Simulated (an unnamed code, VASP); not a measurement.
**One calculation of TaW2, two programs**

```
Ta W
1.0
     4.78181    0.00000    0.00000
    -2.39090    4.14117    0.00000
     0.00000    0.00000    2.60678
Ta W
1 2
Direct
  0.00000 0.00000 0.00000
  0.33333 0.66667 0.50000
  0.66667 0.33333 0.50000
```

Change from the starting cell: species swapped into the TbGa2 type (P6/mmm, No. 191).

Alike in both runs: functional PBE; k mesh 6 × 6 × 6; occupations gaussian, width 0.1 eV; no spin polarisation.

The unnamed code relaxed the structure, and its values are those at the end. VASP's run is a single point on that final structure, the one shown.

|  | VASP | unnamed code |
| --- | --- | --- |
| version | VASP 6.6.1 | unnamed code |
| potentials or method | VASP PAW PBE potentials, release 64 (Ta_pv, W_sv) | scalar-relativistic, plane waves, PAW |
| plane-wave cutoff (eV) | 520 | 420 |
| valence electrons in the cell | 39 | 41 |

```csv
,VASP,unnamed code,unnamed code less VASP
gap on the k mesh at the Fermi level (eV),none,none,-
pressure (GPa),0.5,0.1,-0.39
```

A gap of «none» marks a metal or a gap that the smearing closes. With one functional, cell and mesh, what is left measures potentials, basis and numerics. VASP's potentials hold 39 valence electrons a cell and the unnamed code's 41, so a difference there can come from the potentials and not from the codes.

The k mesh is coarse, so the values compare programs but aren't converged. Spin-orbit coupling is off throughout.

Time and hardware:

|  | unnamed code | VASP |
| --- | --- | --- |
| wall time | 25 s | not given |
| run on | 1 thread | 1 core |
| processor | AMD EPYC (Zen 3) | Intel Xeon Platinum 8259CL (Skylake/Cascade Lake) |
| launch command | `dft run input.yaml --threads 1 --pin off --max-ram 2560MiB --backend cpu --events-out ev --progress --plain --runs-dir out` | `mpirun -np 1 vasp_std > vasp.out` |

Each run was timed once on a shared host, so it is rough. The unnamed code's time covers its whole relaxation, of 5 steps. The unnamed code was a development build.
